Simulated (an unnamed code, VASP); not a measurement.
## One calculation of P3N, two programs

Contents of INCAR:

```
SYSTEM = P3N
  ALGO = Normal
  EDIFF = 1E-6
  EDIFFG = -0.01
  ENCUT = 600
  GGA = PE
  IBRION = 2
  ISIF = 3
  ISMEAR = 0
  LASPH = .True.
  LCHARG = .False.
  LREAL = .False.
  LWAVE = .False.
  NELM = 60
  NSW = 100
  PREC = Accurate
  SIGMA = 0.02
```

Contents of KPOINTS:

```
k-points
0
Gamma
  6 6 6
  0 0 0
```

The input POSCAR:

```
P3N
1.0
    5.8363268630      0.0000000000      0.0000000000
   -2.9181634315      5.0544073282      0.0000000000
    0.0000000000      0.0000000000      4.8963333660
P N
3 1
Direct
    0.7867007232      0.7867007232      0.8264387638
    0.2132992768      0.0000000000      0.8264387638
    0.0000000000      0.2132992768      0.8264387638
    0.0000000000      0.0000000000      0.1011741227
```

Input for the unnamed code:

```yaml
crystal:
  lattice:
    - [5.836326863, 0.0, 0.0]
    - [-2.9181634315, 5.0544073282, 0.0]
    - [0.0, 0.0, 4.896333366]
  atoms:
    - { symbol: P, position: [0.7867007232, 0.7867007232, 0.8264387638] }
    - { symbol: P, position: [0.2132992768, 0.0, 0.8264387638] }
    - { symbol: P, position: [0.0, 0.2132992768, 0.8264387638] }
    - { symbol: "N", position: [0.0, 0.0, 0.1011741227] }
basis:
  ecutwfc: 420
kpoints:
  mp_grid: { grid: [6, 6, 6] }
hamiltonian:
  xc: pbe
scf:
  occupations: { method: gaussian, width: 0.02 }
output:
  forces: true
  stress: true
  eigenvalues: true
relax:
  adjacent_minimum: "off"
  f_tol: 0.01
  max_steps: 80
  cell: { stress_tol: 0.05 }
```

Alike in both runs: task relaxation of cell and atoms; functional PBE; k mesh 6 × 6 × 6; occupations gaussian, width 0.02 eV; no spin polarisation.

```csv
,VASP,unnamed code
version,VASP 6.6.1,unnamed code
potentials or method,"VASP PAW PBE potentials, release 64 (P, N)","scalar-relativistic, plane waves, PAW"
plane-wave cutoff (eV),600,420
valence electrons in the cell,20,20
```

The unnamed code gave:

- gap on the k mesh at the Fermi level, each at its own relaxed structure (eV): 3.31
- relaxed volume (Å³/atom): 38.68
- relaxed length of the cell vector where the two differ most in proportion (Å): 4.933

What did VASP give for the same quantities?

gap on the k mesh at the Fermi level, each at its own relaxed structure (eV): 3.25; relaxed volume (Å³/atom): 37.55; relaxed length of the cell vector where the two differ most in proportion (Å): 4.882.

Cost of the runs:

|  | unnamed code | VASP |
| --- | --- | --- |
| wall time | 26 s | not given |
| run on | 1 thread | 1 core |
| processor | Intel Xeon 6975P-C (Granite Rapids) | Intel Xeon Platinum 8259CL (Skylake/Cascade Lake) |
| launch command | `dft run input.yaml --threads 1 --pin off --max-ram 2560MiB --backend cpu --events-out ev --progress --plain --runs-dir out` | `mpirun -np 1 vasp_std > vasp.out` |

Each run was timed once on a shared host, so it is rough. The unnamed code's time covers its whole relaxation, of 7 steps. The unnamed code was a development build. These times show the scale of the cost.
